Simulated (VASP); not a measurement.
# SnTe3 (Pm-3m) in VASP: a series of runs

The runs below take SnTe3 through relaxation of cell and atoms, single point, with PBEsol.

All numbers are computed with VASP 6.6.1; they aren't measurements. Logs are shortened: lines on timing, memory, paths and dates and some standing lists are left out, and cuts for length are marked.

## 1. The cell of the first run

It takes space group Pm-3m (No. 221, cubic). The conventional cell has a = 5.310 Å, b = 5.310 Å, c = 5.310 Å, α = 90.00°, β = 90.00°, γ = 90.00°. Within 3.5 Å of Sn (site symmetry m-3m) lie 6 Te at 2.65 Å. Within 3.5 Å of Te (site symmetry 4/mmm) lie 2 Sn at 2.65 Å.

## 2. Relaxation of cell and atoms, PBEsol, target pressure 10 GPa, at which the enthalpy is minimised

The input, INCAR:

```
  ALGO = Normal
  EDIFF = 1E-7
  EDIFFG = -0.02
  ENCUT = 500
  GGA = PS
  GGA_COMPAT = False
  IBRION = 2
  ISIF = 3
  ISMEAR = -1
  LASPH = True
  LCHARG = False
  LREAL = False
  LWAVE = False
  NELM = 120
  NELMIN = 4
  NSW = 60
  PREC = Accurate
  PSTRESS = 100.0
  SIGMA = 0.01
```

The input, KPOINTS:

```
k-points
0
Gamma
  4 4 4
```

The input, POSCAR:

```
SnTe3
1.0
    5.3100000000      0.0000000000      0.0000000000
    0.0000000000      5.3100000000      0.0000000000
    0.0000000000      0.0000000000      5.3100000000
Sn Te
1 3
Direct
    0.0000000000      0.0000000000      0.0000000000
    0.5000000000      0.0000000000      0.0000000000
    0.0000000000      0.0000000000      0.5000000000
    0.0000000000      0.5000000000      0.0000000000
```

Potentials or basis: VASP PAW PBE potentials, release 64 (Sn_d, Te).

Started as:

```console
> cat potpaw_PBE.64/Sn_d/POTCAR potpaw_PBE.64/Te/POTCAR > POTCAR
> mpirun -np 1 vasp_std > vasp.out
```

OUTCAR:

```text
EDIFF = 1E-7
   EDIFFG = -0.02
   ENCUT = 500
   GGA = PS
   IBRION = 2
   ISIF = 3
   ISMEAR = -1
   LASPH = True
   LREAL = False
   NELM = 120
   NELMIN = 4
   NSW = 60
   PREC = Accurate
   PSTRESS = 100.0

 ion  position               nearest neighbor table
   1  0.000  0.000  0.000-   2 2.65   3 2.65   4 2.65   3 2.65   4 2.65   2 2.65
   2  0.500  0.000  0.000-   1 2.65   1 2.65
   3  0.000  0.000  0.500-   1 2.65   1 2.65
   4  0.000  0.500  0.000-   1 2.65   1 2.65

  LATTYP: Found a simple cubic cell.
 ALAT       =     5.3100000000

  Lattice vectors:

 A1 = (   5.3100000000,   0.0000000000,   0.0000000000)
 A2 = (   0.0000000000,   5.3100000000,   0.0000000000)
 A3 = (   0.0000000000,   0.0000000000,   5.3100000000)

Analysis of symmetry for initial positions (statically):
=====================================================================
 Subroutine PRICEL returns:
 Original cell was already a primitive cell.

 Routine SETGRP: Setting up the symmetry group for a
 simple cubic supercell.

 Subroutine GETGRP returns: Found 48 space group operations
 (whereof 48 operations were pure point group operations)
 out of a pool of 48 trial point group operations.

The static configuration has the point symmetry O_h .

Analysis of symmetry for dynamics (positions and initial velocities):
=====================================================================
 Subroutine PRICEL returns:
 Original cell was already a primitive cell.

 Routine SETGRP: Setting up the symmetry group for a
 simple cubic supercell.

 Subroutine GETGRP returns: Found 48 space group operations
 (whereof 48 operations were pure point group operations)
 out of a pool of 48 trial point group operations.

The dynamic configuration has the point symmetry O_h .

 Subroutine INISYM returns: Found 48 space group operations
 (whereof 48 operations are pure point group operations),
 and found     1 'primitive' translations

----------------------------------------------------------------------------------------

                                     Primitive cell

  volume of cell :     149.7213

  direct lattice vectors                    reciprocal lattice vectors
     5.310000000  0.000000000  0.000000000     0.188323917  0.000000000  0.000000000
     0.000000000  5.310000000  0.000000000     0.000000000  0.188323917  0.000000000
     0.000000000  0.000000000  5.310000000     0.000000000  0.000000000  0.188323917

  length of vectors
     5.310000000  5.310000000  5.310000000     0.188323917  0.188323917  0.188323917

  position of ions in fractional coordinates (direct lattice)
     0.000000000  0.000000000  0.000000000
     0.500000000  0.000000000  0.000000000
     0.000000000  0.000000000  0.500000000
     0.000000000  0.500000000  0.000000000

  ion indices of the primitive-cell ions
   primitive index   ion index
                 1           1
                 2           2
                 3           3
                 4           4

----------------------------------------------------------------------------------------

 KPOINTS: k-points

Automatic generation of k-mesh.
 Grid dimensions read from file:
 generate k-points for:    4    4    4

 Generating k-lattice:

  Cartesian coordinates                     Fractional coordinates (reciprocal lattice)
     0.047080979  0.000000000  0.000000000     0.250000000  0.000000000  0.000000000
     0.000000000  0.047080979  0.000000000     0.000000000  0.250000000  0.000000000
     0.000000000  0.000000000  0.047080979     0.000000000  0.000000000  0.250000000

  Length of vectors
     0.047080979  0.047080979  0.047080979

  Shift w.r.t. Gamma in fractional coordinates (k-lattice)
     0.000000000  0.000000000  0.000000000

 Subroutine IBZKPT returns following result:
 ===========================================

 Found     10 irreducible k-points:

 Following reciprocal coordinates:
            Coordinates               Weight
  0.000000  0.000000  0.000000      1.000000
  0.250000  0.000000  0.000000      6.000000
  0.500000  0.000000  0.000000      3.000000
  0.250000  0.250000  0.000000     12.000000
  0.500000  0.250000  0.000000     12.000000
  0.500000  0.500000  0.000000      3.000000
  0.250000  0.250000  0.250000      8.000000
  0.500000  0.250000  0.250000     12.000000
  0.500000  0.500000  0.250000      6.000000
  0.500000  0.500000  0.500000      1.000000
   k-points           NKPTS =     10   k-points in BZ     NKDIM =     10   number of bands    NBANDS=     20
   number of dos      NEDOS =    301   number of ions     NIONS =      4
   total plane-waves  NPLWV =  64000
   dimension x,y,z NGX =    40 NGY =   40 NGZ =   40
   dimension x,y,z NGXF=    80 NGYF=   80 NGZF=   80
   ions per type =               1   3
   NGX,Y,Z   is equivalent  to a cutoff of  12.52, 12.52, 12.52 a.u.
   NGXF,Y,Z  is equivalent  to a cutoff of  25.05, 25.05, 25.05 a.u.
 SYSTEM =  unknown system
   PREC   = accura    normal or accurate (medium, high low for compatibility)
   ISTART =      0    job   : 0-new  1-cont  2-samecut
   ICHARG =      2    charge: 1-file 2-atom 10-const
   ISPIN  =      1    spin polarized calculation?
   LNONCOLLINEAR =      F non collinear calculations
   LSORBIT =      F    spin-orbit coupling
   LASPH  =      T    aspherical Exc in radial PAW
   ENCUT  =  500.0 eV  36.75 Ry    6.06 a.u.   9.68  9.68  9.68*2*pi/ulx,y,z
   NELM   =    120;   NELMIN=  4; NELMDL= -5     # of ELM steps
   EDIFF  = 0.1E-06   stopping-criterion for ELM
   LREAL  =      F    real-space projection
   EDIFFG = -.2E-01   stopping-criterion for IOM
   NSW    =     60    number of steps for IOM
   IBRION =      2    ionic relax: 0-MD 1-quasi-New 2-CG
   NFREE  =      1    steps in history (QN), initial steepest desc. (CG)
   ISIF   =      3    stress and relaxation
   ISYM   =      2    0-nonsym 1-usesym 2-fastsym
   POTIM  = 0.5000    time-step for ionic-motion
   TEBEG  =    0.0;   TEEND  =   0.0 temperature during run
   PSTRESS=  100.0 pullay stress
   NELECT =      32.0000    total number of electrons
   NUPDOWN=      -1.0000    fix difference up-down
   EMIN   =  10.00;   EMAX   =-10.00  energy-range for DOS
   EFERMI =   0.00;   METHOD = LEGACY
   ISMEAR =    -1;   SIGMA  =   0.01  broadening in eV -4-tet -1-fermi 0-gaus
   EFERMI_NEDOS =   21; number of points for ismear=-14 and -15
   IALGO  =     38    algorithm
   IMIX   =      4    mixing-type and parameters
     AMIX     =   0.40;   BMIX     =  1.00
     AMIX_MAG =   1.60;   BMIX_MAG =  1.00
  volume/ion in A,a.u.               =      37.43       252.59
  Fermi-wavevector in a.u.,A,eV,Ry     =   0.978807  1.849677 13.035235  0.958063
  Thomas-Fermi vector in A             =   2.109611
   LORBIT       =      0    0 simple, 1 ext, 2 COOP (PROOUT), +10 PAW based schemes
   GGA     = PS    functional components
   LHFCALC =     F    Hartree Fock is set to
   AEXX    =    0.0000 exact exchange contribution
   IVDW    =     0    specifies the selected vdW correction
   LEPSILON=     F    determine dielectric tensor
   LRPA    =     F    only Hartree local field effects (RPA)
 conjugate gradient relaxation of ions
 non-spin polarized calculation
  energy-cutoff  :      500.00
  volume of cell :      149.72
 maximum number of plane-waves:      3840
 NGX is ok and might be reduce to    40

--------------------------------------- Ionic step        1  -------------------------------------------

 number of electron      32.0000014 magnetization

 Free energy of the ion-electron system (eV)
  ---------------------------------------------------
  ext. energy  EPLUGINS =         0.00000000
  ---------------------------------------------------
  free energy    TOTEN  =       -11.36789007 eV

  energy without entropy =      -11.36527477  energy(sigma->0) =      -11.36658242

------------------------ aborting loop because EDIFF is reached ----------------------------------------

  FORCE on cell =-STRESS in cart. coord.  units (eV):
  Direction    XX          YY          ZZ          XY          YZ          ZX
  --------------------------------------------------------------------------------------
  -------------------------------------------------------------------------------------
  Total        9.9983022      9.9983022      9.9983022      0.0000000     -0.0000000      0.0000000
  in kB      106.9924862    106.9924862    106.9924862      0.0000000     -0.0000000      0.0000000
  external PRESSURE =       6.9924862 kB  Pullay stress =     100.0000000 kB

 VOLUME and BASIS-vectors are now :
 -----------------------------------------------------------------------------
  energy-cutoff  :      500.00
  volume of cell :      149.72
      direct lattice vectors                 reciprocal lattice vectors
     5.310000000  0.000000000  0.000000000     0.188323917  0.000000000  0.000000000
     0.000000000  5.310000000  0.000000000     0.000000000  0.188323917  0.000000000
     0.000000000  0.000000000  5.310000000     0.000000000  0.000000000  0.188323917

 POSITION                                       TOTAL-FORCE (eV/Angst)
 -----------------------------------------------------------------------------------
      0.00000      0.00000      0.00000         0.000000      0.000000      0.000000
      2.65500      0.00000      0.00000         0.000000      0.000000      0.000000
      0.00000      0.00000      2.65500         0.000000      0.000000      0.000000
      0.00000      2.65500      0.00000         0.000000      0.000000      0.000000
 -----------------------------------------------------------------------------------
    total drift:                               -0.000000     -0.000000     -0.000000

  FREE ENERGIE OF THE ION-ELECTRON SYSTEM (eV)
  ---------------------------------------------------
  free  energy   TOTEN  =       -11.3678900693 eV
[... 28 lines left out ...]
 POSITION                                       TOTAL-FORCE (eV/Angst)
 -----------------------------------------------------------------------------------
      0.00000      0.00000      0.00000         0.000000      0.000000      0.000000
      2.67592     -0.00000      0.00000        -0.000000     -0.000000      0.000000
     -0.00000     -0.00000      2.67592        -0.000000     -0.000000      0.000000
      0.00000      2.67592      0.00000         0.000000     -0.000000      0.000000
 -----------------------------------------------------------------------------------
    total drift:                               -0.000000     -0.000000     -0.000000

  FREE ENERGIE OF THE ION-ELECTRON SYSTEM (eV)
  ---------------------------------------------------
  free  energy   TOTEN  =       -11.5872907234 eV

  energy  without entropy=      -11.5847009913  energy(sigma->0) =      -11.58599586

  enthalpy is  TOTEN    =        -2.0197432500 eV   P V=        9.5675474734

--------------------------------------- Ionic step        3  -------------------------------------------

 number of electron      32.0000019 magnetization

 Free energy of the ion-electron system (eV)
  ---------------------------------------------------
  ext. energy  EPLUGINS =         0.00000000
  ---------------------------------------------------
  free energy    TOTEN  =       -11.46178412 eV

  energy without entropy =      -11.45918114  energy(sigma->0) =      -11.46048263

 E-fermi :   4.0239     XC(G=0):  -8.3653

 val. band max:        3.7904893765   @ k =   0.2500   0.2500   0.0000
 cond. band min:       4.0273937076   @ k =   0.5000   0.5000   0.2500
 fundamental gap:      0.2369043311
 Fermi energy:         4.0239366011

 k-point     1 :       0.0000    0.0000    0.0000
  band No.  band energies     occupation
      1     -17.6680      2.00000
      2     -17.6680      2.00000
      3     -17.5088      2.00000
      4     -17.5088      2.00000
      5     -17.5088      2.00000
      6      -9.2863      2.00000
[... 12 lines left out ...]
     19       8.2181      0.00000
     20       8.6352      0.00000

 k-point     2 :       0.2500    0.0000    0.0000
  band No.  band energies     occupation
      1     -17.6680      2.00000
      2     -17.6659      2.00000
      3     -17.5102      2.00000
      4     -17.5102      2.00000
      5     -17.5088      2.00000
      6      -9.0710      2.00000
[... 209 lines left out ...]
 VOLUME and BASIS-vectors are now :
 -----------------------------------------------------------------------------
  energy-cutoff  :      500.00
  volume of cell :      151.18
      direct lattice vectors                 reciprocal lattice vectors
     5.327135332 -0.000000000  0.000000000     0.187718152 -0.000000000  0.000000000
     0.000000000  5.327135332  0.000000000     0.000000000  0.187718152  0.000000000
    -0.000000000 -0.000000000  5.327135332    -0.000000000 -0.000000000  0.187718152

 POSITION                                       TOTAL-FORCE (eV/Angst)
 -----------------------------------------------------------------------------------
      0.00000      0.00000      0.00000         0.000000      0.000000      0.000000
      2.66357     -0.00000      0.00000        -0.000000     -0.000000      0.000000
     -0.00000     -0.00000      2.66357        -0.000000     -0.000000      0.000000
      0.00000      2.66357      0.00000         0.000000     -0.000000      0.000000
 -----------------------------------------------------------------------------------
    total drift:                               -0.000000     -0.000000     -0.000000

  FREE ENERGIE OF THE ION-ELECTRON SYSTEM (eV)
  ---------------------------------------------------
  free  energy   TOTEN  =       -11.4617841245 eV

  energy  without entropy=      -11.4591811388  energy(sigma->0) =      -11.46048263

  enthalpy is  TOTEN    =        -2.0261605410 eV   P V=        9.4356235835

 reached required accuracy - stopping structural energy minimisation
```

Run time: 2.2 min. Hardware: 1 thread of Intel Xeon (Emerald Rapids), shared host; peak memory 0.26 GiB.

Results:

```yaml
Free_energy: -11.4618 eV
Relaxed_volume: 37.79 Å³/atom
Relaxed_cell: a = 5.327 Å, b = 5.327 Å, c = 5.327 Å, α = 90.00°, β = 90.00°, γ = 90.00°
Space_group_after_relaxing_to_0.1_Å: Pm-3m (No. 221)
Energy_change_on_relaxing_the_run_minimises_the_enthalpy: -23.5 meV/atom
Ionic_steps: 3
Pressure_after_relaxing: 10.0 GPa
Band_gap_on_the_k_mesh: zero (bands 16 and 17 overlap by 1.48 eV)
```

Step by step:
```csv
step,energy change (eV),largest force (eV/Å),pressure (GPa),volume (Å³)
1,0.0000,0.0000,10.70,149.72
2,-0.2194,0.0000,9.04,153.29
3,-0.0939,0.0000,10.00,151.18
```

Final structure:
```
CELL_PARAMETERS angstrom
5.32714 0.00000 0.00000
0.00000 5.32714 0.00000
0.00000 0.00000 5.32714
ATOMIC_POSITIONS crystal
Sn 0.00000 0.00000 0.00000
Te 0.50000 0.00000 0.00000
Te 0.00000 0.00000 0.50000
Te 0.00000 0.50000 0.00000
```

Caveat: the cell is relaxed towards a set pressure, so the run minimises the enthalpy, not the energy; the PAW data sets were made with another functional, which shifts forces and pressure a little; spin-orbit coupling is left out, which moves the levels of the heavy elements.

[end of part 1 of 3]

The gap in the log of VASP goes by the Fermi energy; the results here count the filled bands.